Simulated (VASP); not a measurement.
A run of VASP 6.6.1 is set up as follows.

INCAR

```
SYSTEM = InAs
PREC     = Accurate       ! precision mode
ENCUT    = 400            ! plane-wave cutoff, eV
EDIFF    = 1E-6           ! SCF threshold, eV
ISMEAR   = 0              ! smearing method
SIGMA    = 0.05           ! smearing width, eV
LREAL    = .FALSE.        ! projectors in reciprocal space
LASPH    = .TRUE.         ! aspherical terms in the spheres
NELM     = 120            ! most SCF steps
ALGO     = Normal         ! electronic algorithm
ISIF     = 2              ! what is computed and relaxed
LWAVE    = .FALSE.        ! write WAVECAR
LCHARG   = .TRUE.         ! write CHGCAR
LDIPOL   = .TRUE.       
IDIPOL   = 3            
DIPOL    = 0.5 0.5 0.366
GGA      = PE             ! functional
IVDW     = 12             ! dispersion correction
LELF     = .TRUE.         ! ELF
LVHAR    = .TRUE.       
LVACPOTAV= .TRUE.       
NBANDS   = 26             ! bands
GGA_COMPAT= .FALSE.      
NELMDL   = -8
```

The input KPOINTS:

```
Automatic mesh
0
G
  6 6 1
  0 0 0
```

POSCAR

```
InAs
1.0
    4.3353547912      0.0000000000      0.0000000000
   -2.1676773956      3.7545273836      0.0000000000
    0.0000000000      0.0000000000     18.8390652132
In As
2 2
Direct
    0.3333333333      0.6666666667      0.2744049425
    1.2222222222     -0.2222222222      0.4925438236
    0.6666666667      0.3333333333      0.2388653550
    0.8888888889      0.1111111111      0.4570042361
```

Potentials or basis: VASP PAW PBE potentials, release 64 (In_d, As).

The run is started by

```bash
$ cat potpaw_PBE.64/In_d/POTCAR potpaw_PBE.64/As/POTCAR > POTCAR
$ mpirun -np 1 vasp_std > vasp.out
```

**Question.** Predict the largest force.

**Answer.** 0.203 eV/Å.

**Question.** Estimate the dispersion energy per atom.

**Answer.** -0.193 eV.

**Question.** Predict the band gap on the k mesh.

**Answer.** 0.24 eV.

Forces in eV/Å, atoms in the order of the input:
```
In   0.048 -0.028  0.163
In  -0.054  0.031  0.050
As  -0.066  0.038 -0.028
As   0.072 -0.042 -0.185
```

Caveat: the cell differs from its parent crystal (layers slid over each other); semilocal functionals underestimate gaps, and a narrow one can read as zero; spin-orbit coupling is left out, which moves the levels of the heavy elements.

Time and hardware: the PBE+D3(BJ) single point behind this (4 atoms in its input) took 3.3 min of wall time on one MPI rank of Intel Xeon 8481C. The host was shared with other jobs, which can slow a run.
